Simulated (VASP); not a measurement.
Input of a VASP 6.6.1 run:

Contents of INCAR:

```
SYSTEM = Cr
ALGO = Normal
EDIFF = 1E-6
ENCUT = 500
GGA = PE
GGA_COMPAT = .FALSE.
ISIF = 2
ISMEAR = 0
LASPH = .TRUE.
LCHARG = .FALSE.
LREAL = .FALSE.
LWAVE = .FALSE.
NBANDS = 19
NELM = 120
PREC = Accurate
SIGMA = 0.1
```

KPOINTS

```
k-points
0
G
  6 6 6
  0 0 0
```

File POSCAR:

```
Cr
1.0
    2.9688993551      0.0000000000      0.0000000000
    0.0000000000      2.9688993551      0.0000000000
    0.0000000000      0.0000000000      2.9688993551
Cr
2
Direct
    0.0000000000      0.0000000000      0.0000000000
    0.5000000000      0.5000000000      0.5000000000
```

Potentials or basis: VASP PAW PBE potentials, release 64 (Cr_pv).

Command:

```bash
$ cat potpaw_PBE.64/Cr_pv/POTCAR > POTCAR
$ mpirun -np 1 vasp_std > vasp.out
```

(1) Estimate the pressure.

(2) Predict the band gap on the k mesh.

Answers

(1) -25.2 GPa.

(2) zero (band 12 reaches 10.15 eV, above the bottom of band 13 at 8.93 eV).

Caveat: the run has no spin polarisation.

Timing: the PBE single point behind this (2 atoms in its input) needed 16 s of wall time on one MPI rank of Intel Xeon 8259CL. The host was shared, so the time is rough.
